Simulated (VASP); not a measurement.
Input of a VASP 6.6.1 run:

The input INCAR:

```
  ALGO = Normal
  EDIFF = 1E-6
  ENCUT = 500
  GGA = PS
  GGA_COMPAT = False
  ISIF = 2
  ISMEAR = 0
  LASPH = True
  LCHARG = False
  LREAL = False
  LWAVE = False
  NBANDS = 10
  NELM = 120
  PREC = Accurate
  SIGMA = 0.1
```

Contents of KPOINTS:

```
k-points
0
Gamma
  10 10 10
```

POSCAR

```
Cs
1.0
   -2.5647353940      2.5647353940      2.5647353940
    2.5647353940     -2.5647353940      2.5647353940
    2.5647353940      2.5647353940     -2.5647353940
Cs
1
Direct
    0.0000000000      0.0000000000      0.0000000000
```

Potentials or basis: VASP PAW PBE potentials, release 64 (Cs_sv).

The run is started by

```sh
$ cat potpaw_PBE.64/Cs_sv/POTCAR > POTCAR
$ mpirun -np 1 vasp_std > vasp.out
```

Estimate the band gap on the k mesh.

zero (an odd number of electrons rules out a gap without spin polarisation).

Estimate the pressure.

2.0 GPa.

Caveat: the PAW data sets were made with another functional, which shifts forces and pressure a little; spin-orbit coupling is left out, which moves the levels of the heavy elements.

Run time: the PBEsol single point behind this needed 10 s of wall time on one MPI rank of Intel Xeon 8481C. The host was shared with other jobs.
